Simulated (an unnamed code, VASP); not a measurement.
**Two plane-wave programs on Zr3O**

```
Zr O
1.0
     5.71091    0.00000    0.00000
    -2.85545    4.94579    0.00000
     0.00000    0.00000    4.92966
Zr O
6 2
Direct
  0.33947 0.00000 0.00000
  0.33947 0.33947 0.50000
  0.00000 0.33947 0.00000
  0.66053 0.00000 0.50000
  0.66053 0.66053 0.00000
  0.00000 0.66053 0.50000
  0.33333 0.66667 0.25000
  0.66667 0.33333 0.75000
```

Alike in both runs: task single point; functional PBEsol; k mesh 9 × 9 × 8; occupations gaussian, width 0.15 eV; no spin polarisation.

|  | VASP | unnamed code |
| --- | --- | --- |
| version | VASP 6.6.1 | unnamed code |
| potentials or method | VASP PAW PBE potentials, release 64 (Zr_sv, O) | scalar-relativistic, plane waves, PAW |
| plane-wave cutoff (eV) | 520 | 520 |
| valence electrons in the cell | 84 | 84 |

The unnamed code gave:

* gap on the k mesh at the Fermi level (eV): none
* pressure (GPa): 0.2
* traceless stress, the component that is largest in VASP (GPa): 7.18
* rms of the force components (eV/Å): 0.051

Task: What did VASP give for the same quantities?

Result: gap on the k mesh at the Fermi level (eV): none; pressure (GPa): 0.3; traceless stress, the component that is largest in VASP (GPa): 7.19; rms of the force components (eV/Å): 0.045.

VASP's potentials were made for PBE, not for PBEsol, and the unnamed code warns of the same on its side. Atom by atom the forces differ by 0.006 eV/Å (rms over components). A gap of «none» marks a metal or a gap that the smearing closes.

Cost of the runs:

- unnamed code: 10 s of wall time on 4 threads of an Intel Xeon Platinum 8375C (Ice Lake), started by `dft run input.yaml --threads 4 --pin off --max-ram 8192MiB --backend cpu --events-out ev --progress --plain --runs-dir out`.

Each run was timed once on a shared host, so it is rough. A run may also have computed things that aren't shown. The unnamed code was a development build. These times show the scale of the cost.
